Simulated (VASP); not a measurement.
# CmSe (P6_3/mmc) in VASP: a series of runs

CmSe is run at these levels: PBE; tasks: single point.

Program: VASP 6.6.1. These are calculated values, not measurements. Logs are shortened: lines on timing, memory, paths and dates and some standing lists are left out, and cuts for length are marked.

### 1 The cell of the first run

It takes space group P6_3/mmc (No. 194, hexagonal). Conventional cell: a = 4.054 Å, b = 4.054 Å, c = 7.227 Å, α = 90.00°, β = 90.00°, γ = 120.00°. Cm (site symmetry -6m2) has 6 Se at 2.96 Å and 6 Cm at 4.05 Å within 4.1 Å. Within 4.1 Å of Se (site symmetry -3m) lie 6 Cm at 2.96 Å and 8 Se at 3.61 to 4.05 Å.

### 2 Single point, PBE, collinear spin

INCAR

```
PREC     = Accurate       # precision mode
ENCUT    = 520            # plane-wave cutoff, eV
EDIFF    = 1E-6           # SCF threshold, eV
ISMEAR   = 0              # smearing method
SIGMA    = 0.05           # smearing width, eV
LREAL    = F              # projectors in reciprocal space
LASPH    = T              # aspherical terms in the spheres
NELM     = 150            # most SCF steps
ALGO     = Fast           # electronic algorithm
ISIF     = 2              # what is computed and relaxed
LWAVE    = F              # write WAVECAR
LCHARG   = F              # write CHGCAR
ISPIN    = 2              # spin polarisation
MAGMOM   = 7.14 7.14 0 0  # initial moments
LORBIT   = 11             # projections on sites
LMAXMIX  = 6              # l up to which the mixer works
GGA      = PE             # functional
NBANDS   = 36             # bands
```

KPOINTS

```
Automatic mesh
0
Gamma
  10 10 6
```

POSCAR

```
CmSe
1.0
    4.0542453386      0.0000000000      0.0000000000
   -2.0271226693      3.5110794564      0.0000000000
    0.0000000000      0.0000000000      7.2266690890
Cm Se
2 2
Direct
    0.3333333333      0.6666666667      0.2500000000
    0.6666666667      0.3333333333      0.7500000000
    0.0000000000      0.0000000000      0.0000000000
    0.0000000000      0.0000000000      0.5000000000
```

Potentials or basis: VASP PAW PBE potentials, release 64 (Cm, Se).

The run is started by

```console
$ cat potpaw_PBE.64/Cm/POTCAR potpaw_PBE.64/Se/POTCAR > POTCAR
$ mpirun -np 1 vasp_std > vasp.out
```

OUTCAR:

```text
PREC = Accurate
   ENCUT = 520
   EDIFF = 1E-6
   ISMEAR = 0
   LREAL = F
   LASPH = T
   NELM = 150
   ISIF = 2
   ISPIN = 2
   LORBIT = 11
   GGA = PE

 ion  position               nearest neighbor table
   1  0.333  0.667  0.250-   3 2.96   4 2.96   3 2.96   4 2.96   3 2.96   4 2.96
   2  0.667  0.333  0.750-   3 2.96   4 2.96   3 2.96   4 2.96   3 2.96   4 2.96
   3  0.000  0.000  0.000-   1 2.96   2 2.96   1 2.96   2 2.96   2 2.96   1 2.96
   4  0.000  0.000  0.500-   1 2.96   2 2.96   1 2.96   2 2.96   2 2.96   1 2.96

  LATTYP: Found a hexagonal cell.
 ALAT       =     4.0542453386
 C/A-ratio  =     1.7824942709

  Lattice vectors:

 A1 = (   4.0542453386,   0.0000000000,   0.0000000000)
 A2 = (  -2.0271226693,   3.5110794564,   0.0000000000)
 A3 = (   0.0000000000,   0.0000000000,   7.2266690890)

Analysis of symmetry for initial positions (statically):
=====================================================================
 Subroutine PRICEL returns:
 Original cell was already a primitive cell.

 Routine SETGRP: Setting up the symmetry group for a
 hexagonal supercell.

 Subroutine GETGRP returns: Found 24 space group operations
 (whereof 12 operations were pure point group operations)
 out of a pool of 24 trial point group operations.

The static configuration has the point symmetry D_3d.
 The point group associated with its full space group is D_6h.

Analysis of symmetry for dynamics (positions and initial velocities):
=====================================================================
 Subroutine PRICEL returns:
 Original cell was already a primitive cell.

 Routine SETGRP: Setting up the symmetry group for a
 hexagonal supercell.

 Subroutine GETGRP returns: Found 24 space group operations
 (whereof 12 operations were pure point group operations)
 out of a pool of 24 trial point group operations.

The dynamic configuration has the point symmetry D_3d.
 The point group associated with its full space group is D_6h.

Analysis of structural, dynamic, and magnetic symmetry:
=====================================================================
 Subroutine PRICEL returns:
 Original cell was already a primitive cell.

 Routine SETGRP: Setting up the symmetry group for a
 hexagonal supercell.

 Subroutine GETGRP returns: Found 24 space group operations
 (whereof 12 operations were pure point group operations)
 out of a pool of 24 trial point group operations.

The overall configuration has the point symmetry D_3d.
 The point group associated with its full space group is D_6h.

 Subroutine INISYM returns: Found 24 space group operations
 (whereof 12 operations are pure point group operations),
 and found     1 'primitive' translations

----------------------------------------------------------------------------------------

                                     Primitive cell

  volume of cell :     102.8700

  direct lattice vectors                    reciprocal lattice vectors
     4.054245339  0.000000000  0.000000000     0.246655029  0.142406347  0.000000000
    -2.027122669  3.511079456  0.000000000     0.000000000  0.284812694  0.000000000
     0.000000000  0.000000000  7.226669089     0.000000000  0.000000000  0.138376337

  length of vectors
     4.054245339  4.054245339  7.226669089     0.284812694  0.284812694  0.138376337

  position of ions in fractional coordinates (direct lattice)
     0.333333333  0.666666667  0.250000000
     0.666666667  0.333333333  0.750000000
     0.000000000  0.000000000  0.000000000
     0.000000000  0.000000000  0.500000000

  ion indices of the primitive-cell ions
   primitive index   ion index
                 1           1
                 2           2
                 3           3
                 4           4

----------------------------------------------------------------------------------------

 KPOINTS: Automatic mesh

Automatic generation of k-mesh.
 Grid dimensions read from file:
 generate k-points for:   10   10    6

 Generating k-lattice:

  Cartesian coordinates                     Fractional coordinates (reciprocal lattice)
     0.024665503  0.014240635  0.000000000     0.100000000  0.000000000  0.000000000
     0.000000000  0.028481269  0.000000000     0.000000000  0.100000000  0.000000000
     0.000000000  0.000000000  0.023062723     0.000000000  0.000000000  0.166666667

  Length of vectors
     0.028481269  0.028481269  0.023062723

  Shift w.r.t. Gamma in fractional coordinates (k-lattice)
     0.000000000  0.000000000  0.000000000

 Subroutine IBZKPT returns following result:
 ===========================================

 Found     56 irreducible k-points:

 Following reciprocal coordinates:
            Coordinates               Weight
  0.000000  0.000000  0.000000      1.000000
  0.100000  0.000000  0.000000      6.000000
  0.200000  0.000000  0.000000      6.000000
  0.300000 -0.000000  0.000000      6.000000
  0.400000 -0.000000  0.000000      6.000000
  0.500000 -0.000000  0.000000      3.000000
[... 16 lines left out ...]
  0.300000  0.100000  0.166667     24.000000
  0.400000  0.100000  0.166667     24.000000
 [... further k-points ...]
   k-points           NKPTS =     56   k-points in BZ     NKDIM =     56   number of bands    NBANDS=     36
   number of dos      NEDOS =    301   number of ions     NIONS =      4
   total plane-waves  NPLWV =  48600
   dimension x,y,z NGX =    30 NGY =   30 NGZ =   54
   dimension x,y,z NGXF=    60 NGYF=   60 NGZF=  108
   ions per type =               2   2
   NGX,Y,Z   is equivalent  to a cutoff of  12.30, 12.30, 12.42 a.u.
   NGXF,Y,Z  is equivalent  to a cutoff of  24.60, 24.60, 24.84 a.u.
 SYSTEM =  unknown system
   PREC   = accura    normal or accurate (medium, high low for compatibility)
   ISTART =      0    job   : 0-new  1-cont  2-samecut
   ICHARG =      2    charge: 1-file 2-atom 10-const
   ISPIN  =      2    spin polarized calculation?
   LNONCOLLINEAR =      F non collinear calculations
   LSORBIT =      F    spin-orbit coupling
   LASPH  =      T    aspherical Exc in radial PAW
   ENCUT  =  520.0 eV  38.22 Ry    6.18 a.u.   7.54  7.54 13.44*2*pi/ulx,y,z
   NELM   =    150;   NELMIN=  2; NELMDL= -5     # of ELM steps
   EDIFF  = 0.1E-05   stopping-criterion for ELM
   LREAL  =      F    real-space projection
   EDIFFG = 0.1E-04   stopping-criterion for IOM
   NSW    =      0    number of steps for IOM
   IBRION =     -1    ionic relax: 0-MD 1-quasi-New 2-CG
   NFREE  =      0    steps in history (QN), initial steepest desc. (CG)
   ISIF   =      2    stress and relaxation
   ISYM   =      2    0-nonsym 1-usesym 2-fastsym
   POTIM  = 0.5000    time-step for ionic-motion
   TEBEG  =    0.0;   TEEND  =   0.0 temperature during run
   PSTRESS=    0.0 pullay stress
   NELECT =      48.0000    total number of electrons
   NUPDOWN=      -1.0000    fix difference up-down
   EMIN   =  10.00;   EMAX   =-10.00  energy-range for DOS
   EFERMI =   0.00;   METHOD = LEGACY
   ISMEAR =     0;   SIGMA  =   0.05  broadening in eV -4-tet -1-fermi 0-gaus
   EFERMI_NEDOS =   21; number of points for ismear=-14 and -15
   IALGO  =     68    algorithm
   IMIX   =      4    mixing-type and parameters
     AMIX     =   0.40;   BMIX     =  1.00
     AMIX_MAG =   1.60;   BMIX_MAG =  1.00
  volume/ion in A,a.u.               =      25.72       173.55
  Fermi-wavevector in a.u.,A,eV,Ry     =   1.269772  2.399520 21.936946  1.612320
  Thomas-Fermi vector in A             =   2.402795
   LORBIT       =     11    0 simple, 1 ext, 2 COOP (PROOUT), +10 PAW based schemes
   GGA     = PE    functional components
   LHFCALC =     F    Hartree Fock is set to
   AEXX    =    0.0000 exact exchange contribution
   IVDW    =     0    specifies the selected vdW correction
   LEPSILON=     F    determine dielectric tensor
   LRPA    =     F    only Hartree local field effects (RPA)
 spin polarized calculation
 RMM-DIIS sequential band-by-band and
 Gauss-broadening in eV      SIGMA  =   0.05
  energy-cutoff  :      520.00
  volume of cell :      102.87
 maximum number of plane-waves:      2796
   NGX = 15   NGY = 15   NGZ = 27

 number of electron      47.9999998 magnetization       9.5408067

 number of electron      47.9999994 magnetization      13.5826702

 Free energy of the ion-electron system (eV)
  ---------------------------------------------------
  ext. energy  EPLUGINS =         0.00000000
  ---------------------------------------------------
  free energy    TOTEN  =       -48.64017182 eV

  energy without entropy =      -48.63428324  energy(sigma->0) =      -48.63722753

 E-fermi :   8.6295     XC(G=0): -10.5824

 val. band max:        8.6239589917   @ k =   0.3000   0.3000   0.0000
 cond. band min:       8.6302091405   @ k =   0.3000   0.1000   0.5000
 fundamental gap:      0.0062501488
 Fermi energy:         8.6294963962

 spin component 1

 k-point     1 :       0.0000    0.0000    0.0000
  band No.  band energies     occupation
      1     -43.7906      1.00000
      2     -43.7869      1.00000
      3     -14.0628      1.00000
      4     -13.7250      1.00000
      5     -13.5690      1.00000
      6     -13.5690      1.00000
[... 28 lines left out ...]
     35       9.5555      0.00000
     36       9.5582      0.00000
[... 866 lines left out ...]
      6     -13.7489      1.00000
[... 28 lines left out ...]
     35      11.5654      0.00000
     36      11.6313      0.00000

 [... further k-points ...]

 spin component 2

 k-point     1 :       0.0000    0.0000    0.0000
  band No.  band energies     occupation
      1     -40.1602      1.00000
      2     -40.1549      1.00000
      3     -11.6460      1.00000
      4     -11.0927      1.00000
      5     -10.9386      1.00000
      6     -10.9386      1.00000
[... 28 lines left out ...]
     35      10.4892      0.00000
     36      10.4892      0.00000
[... 866 lines left out ...]
      6     -11.1328      1.00000
[... 28 lines left out ...]
     35      12.4812      0.00000
     36      12.7160      0.00000

 [... further k-points ...]
[... 5 lines left out ...]
  --------------------------------------------------------------------------------------
  -------------------------------------------------------------------------------------
  Total       -0.2569693     -0.2569693     -0.3060756      0.0000000     -0.0000000      0.0000000
  in kB       -4.0022391     -4.0022391     -4.7670579      0.0000000     -0.0000000      0.0000000
  external PRESSURE =      -4.2571787 kB  Pullay stress =       0.0000000 kB

 VOLUME and BASIS-vectors are now :
 -----------------------------------------------------------------------------
  energy-cutoff  :      520.00
  volume of cell :      102.87
      direct lattice vectors                 reciprocal lattice vectors
     4.054245339  0.000000000  0.000000000     0.246655029  0.142406347  0.000000000
    -2.027122669  3.511079456  0.000000000     0.000000000  0.284812694  0.000000000
     0.000000000  0.000000000  7.226669089     0.000000000  0.000000000  0.138376337

 POSITION                                       TOTAL-FORCE (eV/Angst)
 -----------------------------------------------------------------------------------
     -0.00000      2.34072      1.80667        -0.000000     -0.000000      0.000000
      2.02712      1.17036      5.42000         0.000000      0.000000      0.000000
      0.00000      0.00000      0.00000        -0.000000     -0.000000      0.000000
      0.00000      0.00000      3.61333        -0.000000     -0.000000      0.000000
 -----------------------------------------------------------------------------------
    total drift:                               -0.000000      0.000000     -0.000000

  FREE ENERGIE OF THE ION-ELECTRON SYSTEM (eV)
  ---------------------------------------------------
  free  energy   TOTEN  =       -48.6401718188 eV

  energy  without entropy=      -48.6342832418  energy(sigma->0) =      -48.63722753

 total charge

# of ion       s       p       d       f       tot
--------------------------------------------------
    1        2.133   6.255   0.701   7.108  16.198
    2        2.133   6.255   0.701   7.108  16.198
    3        1.435   2.449   0.040   0.000   3.924
    4        1.435   2.449   0.040   0.000   3.924
--------------------------------------------------
tot          7.137  17.408   1.482  14.216  40.244

 magnetization (x)

# of ion       s       p       d       f       tot
--------------------------------------------------
    1        0.018  -0.112   0.113   6.564   6.584
    2        0.018  -0.112   0.113   6.564   6.584
    3       -0.005  -0.037   0.005   0.000  -0.036
    4       -0.005  -0.037   0.005   0.000  -0.036
--------------------------------------------------
tot          0.027  -0.297   0.236  13.128  13.095
```

Run time: 12 min. Hardware: 1 thread of Intel Xeon 6975P-C (Granite Rapids), shared host; peak memory 0.48 GiB.

Results:

```
Free energy                                           : -48.6402 eV
Pressure                                              : -0.4 GPa
Net moment                                            : 13.58 μB per cell
Site moments                                          : Cm +6.58; Se -0.04 μB
Valence electrons inside the program's atomic spheres : Cm 16.20; Se 3.92
```

Caveat: the magnetic or orbital state may not be the lowest; spin-orbit coupling is left out, which moves the levels of the heavy elements.

### 3 Single point, PBE, collinear spin

This run uses another cell than the first one, of 27.60 Å³/atom.

INCAR

```
PREC     = Accurate       # precision mode
ENCUT    = 520            # plane-wave cutoff, eV
EDIFF    = 1E-7           # SCF threshold, eV
ISMEAR   = 0              # smearing method
SIGMA    = 0.05           # smearing width, eV
LREAL    = False          # projectors in reciprocal space
LASPH    = True           # aspherical terms in the spheres
NELM     = 150            # most SCF steps
ALGO     = Normal         # electronic algorithm
ISIF     = 2              # what is computed and relaxed
LWAVE    = False          # write WAVECAR
LCHARG   = False          # write CHGCAR
ISPIN    = 2              # spin polarisation
MAGMOM   = 7 7 0 0        # initial moments
LORBIT   = 11             # projections on sites
LMAXMIX  = 6              # l up to which the mixer works
GGA      = PE             # functional
NBANDS   = 36             # bands
```

KPOINTS

```
regular mesh
0
Gamma
  6 6 4
```

POSCAR

```
CmSe
1.0
    4.5055481264      0.0000000000      0.0000000000
   -2.2527740632      3.9019191354      0.0000000000
    0.0000000000      0.0000000000      6.2796310443
Cm Se
2 2
Direct
    0.3333333333      0.6666666667      0.2500000000
    0.6666666667      0.3333333333      0.7500000000
    0.0000000000      0.0000000000      0.0000000000
    0.0000000000      0.0000000000      0.5000000000
```

Potentials or basis: VASP PAW PBE potentials, release 64 (Cm, Se).

The run is started by

```console
$ cat potpaw_PBE.64/Cm/POTCAR potpaw_PBE.64/Se/POTCAR > POTCAR
$ mpirun -np 1 vasp_std > vasp.out
```

It took 2.8 min on 1 thread of Intel Xeon 6975P-C (Granite Rapids), shared host; peak memory 0.38 GiB.

Results (log left out):

```
Free energy                                           : -47.5824 eV
Pressure                                              : -3.0 GPa
Net moment                                            : 13.61 μB per cell
Site moments                                          : Cm +6.59; Se -0.02 μB
Valence electrons inside the program's atomic spheres : Cm 16.12; Se 3.89
```

Stress tensor (GPa, compression positive):
```
-9.10  0.00  0.00
 0.00 -9.10  0.00
 0.00  0.00  9.22
```

Levels at points of the mesh, in eV from the Fermi level:
Spin up:
```csv
k point,band 28,band 29,band 30,band 31,band 32,band 33,band 34,band 35
"(0.00, 0.00, 0.00)",-2.02,-2.02,-1.20,0.29,0.31,0.31,0.43,0.43
"(0.50, 0.00, 0.00)",-3.01,-2.68,-1.43,-0.26,1.12,1.52,1.60,2.64
"(0.00, 0.00, 0.50)",-2.86,-2.75,-2.75,0.30,0.30,1.93,1.93,1.93
"(0.50, 0.00, 0.50)",-2.84,-2.77,-2.77,0.14,0.14,1.93,1.93,2.32
```
Spin down:
```
           k point  band 15  band 16  band 17  band 18  band 19  band 20
(0.00, 0.00, 0.00)    -3.43    -1.34    -0.74     0.09     0.34     0.34
(0.50, 0.00, 0.00)    -3.60    -0.92    -0.72     0.33     0.38     0.41
(0.00, 0.00, 0.50)    -3.92    -3.92    -0.15    -0.15     0.41     0.41
(0.50, 0.00, 0.50)    -3.54    -3.54    -0.11    -0.11     0.46     0.46
```

Caveat: the magnetic or orbital state may not be the lowest; the stress differs along the axes, from -9 to 9 GPa; spin-orbit coupling is left out, which moves the levels of the heavy elements.
